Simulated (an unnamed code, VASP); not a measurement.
Two plane-wave programs on TiO2

File INCAR:

```
SYSTEM = TiO2
PREC     = Accurate       ! precision mode
ENCUT    = 520            ! plane-wave cutoff, eV
EDIFF    = 1E-6           ! SCF threshold, eV
ISMEAR   = 0              ! smearing method
SIGMA    = 0.05           ! smearing width, eV
LREAL    = .False.        ! projectors in reciprocal space
LASPH    = .True.         ! aspherical terms in the spheres
NELM     = 150            ! most SCF steps
ALGO     = Normal         ! electronic algorithm
ISIF     = 2              ! what is computed and relaxed
LWAVE    = .False.        ! write WAVECAR
LCHARG   = .False.        ! write CHGCAR
LMAXMIX  = 4              ! l up to which the mixer works
LDAU     = .True.         ! DFT+U
LDAUTYPE = 2            
LDAUL    = 2 -1           ! shell
LDAUU    = 4 0            ! U, eV
LDAUJ    = 0 0          
LDAUPRINT= 1            
GGA      = PE             ! functional
NBANDS   = 33             ! bands
```

KPOINTS

```
Automatic mesh
0
Gamma
  8 8 8
  0 0 0
```

File POSCAR:

```
TiO2
1.0
   -2.0018915300      2.0018915300      4.4449999531
    2.0018915300     -2.0018915300      4.4449999531
    2.0018915300      2.0018915300     -4.4449999531
Ti O
2 4
Direct
    0.0000000000      0.0000000000      0.0000000000
    0.7500000000      0.2500000000      0.5000000000
    0.2154529329      0.2154529329      0.0000000000
    0.9654529329      0.4654529329      0.5000000000
    0.5345470671      0.0345470671      0.5000000000
    0.7845470671      0.7845470671      0.0000000000
```

Input for the unnamed code:

```yaml
crystal:
  lattice:
    - [-2.00189153, 2.00189153, 4.4449999531]
    - [2.00189153, -2.00189153, 4.4449999531]
    - [2.00189153, 2.00189153, -4.4449999531]
  atoms:
    - { symbol: Ti, position: [0.0, 0.0, 0.0] }
    - { symbol: Ti, position: [0.75, 0.25, 0.5] }
    - { symbol: O, position: [0.2154529329, 0.2154529329, 0.0] }
    - { symbol: O, position: [0.9654529329, 0.4654529329, 0.5] }
    - { symbol: O, position: [0.5345470671, 0.0345470671, 0.5] }
    - { symbol: O, position: [0.7845470671, 0.7845470671, 0.0] }
basis:
  ecutwfc: 520.0
kpoints:
  mp_grid: { grid: [8, 8, 8] }
hamiltonian:
  xc: pbe
  pseudopotentials: { kind: paw, paw: { folder: soft_1 } }
  hubbard: { sites: [{ species: Ti, l: d, u_eff: 4.0 }] }
scf:
  occupations: { method: gaussian, width: 0.05 }
output:
  forces: true
  stress: true
  eigenvalues: true
  write_density: true
  write_potential: true
  elf: true
  volumetric_format: npy
```

Alike in both runs: task single point; functional PBE; k mesh 8 × 8 × 8; occupations gaussian, width 0.05 eV; no spin polarisation; Hubbard terms Ti d U = 4.0 eV.

|  | VASP | unnamed code |
| --- | --- | --- |
| version | VASP 6.6.1 | unnamed code |
| potentials or method | VASP PAW PBE potentials, release 64 (Ti_sv, O) | scalar-relativistic, plane waves, PAW |
| plane-wave cutoff (eV) | 520 | 520 |
| valence electrons in the cell | 48 | 48 |

```csv
,VASP,unnamed code,unnamed code less VASP
gap on the k mesh at the Fermi level (eV),2.35,2.39,+0.037
least direct gap on the mesh (eV),2.81,2.85,+0.038
pressure (GPa),1.9,-2.1,-3.97
"traceless stress, the component that is largest in VASP (GPa)",15.73,14.32,-1.407
rms of the force components (eV/Å),0.268,0.128,-0.1406
```

The programs project onto different local orbitals, so the same U acts differently, and such runs can settle in different states. Atom by atom the forces differ by 0.141 eV/Å (rms over components).

How long it took:

- unnamed code: 14 s of wall time on 2 threads of an Arm Neoverse V1, started by `dft run input.yaml --threads 2 --pin off --max-ram 4096MiB --backend cpu --events-out ev --progress --plain --runs-dir out`.

Each run was timed once on a host shared with other jobs, which can slow it. A time includes anything else that the run computed. The unnamed code was a development build.
